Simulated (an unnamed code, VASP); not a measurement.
**Zn6O7: VASP beside the unnamed code**

```
CELL_PARAMETERS angstrom
0.00000 0.00000 -5.29323
-4.91909 -2.84004 0.00000
0.00000 5.68007 0.00000
ATOMIC_POSITIONS crystal
Zn 0.49592 0.32519 0.32612
Zn 0.49592 0.67745 0.00228
Zn 0.49595 0.00135 0.67831
Zn 0.99230 0.68343 0.68434
Zn 0.99234 0.00134 0.32021
Zn 0.99233 0.31931 0.00225
O 0.12089 0.37305 0.37397
O 0.12097 0.62970 0.00232
O 0.12100 0.00140 0.63059
O 0.59799 0.65359 0.65448
O 0.59811 0.00129 0.35001
O 0.59805 0.34909 0.00219
O 0.88955 0.00133 0.00222
```

Alike in both runs: functional PBE; k mesh 3 × 3 × 3; occupations gaussian, width 0.02 eV; no spin polarisation.

The unnamed code relaxed the structure, and its values are those at the end. VASP's run is a single point on that final structure, the one shown.

|  | VASP | unnamed code |
| --- | --- | --- |
| version | VASP 6.6.1 | unnamed code |
| potentials or method | VASP PAW PBE potentials, release 64 (Zn, O) | scalar-relativistic, plane waves, PAW |
| plane-wave cutoff (eV) | 520 | 420 |
| valence electrons in the cell | 114 | 114 |

```csv
,VASP,unnamed code,unnamed code less VASP
gap on the k mesh at the Fermi level (eV),none,none,-
rms of the force components (eV/Å),0.029,0.002,-0.0270
```

A gap of «none» marks a metal or a gap that the smearing closes.

The k mesh is coarse, so the values compare programs but aren't converged.

How long it took:

- unnamed code: 58 s of wall time on 4 threads of an Intel Xeon at 2.7 GHz, started by `dft run input.yaml --threads 4 --pin off --max-ram 10240MiB --backend cpu --events-out ev --progress --plain --runs-dir out`.

Each run was timed once on a host shared with other jobs, which can slow it. The unnamed code's time covers its whole relaxation, of 7 steps. The unnamed code was a development build. These times show the scale of the cost.
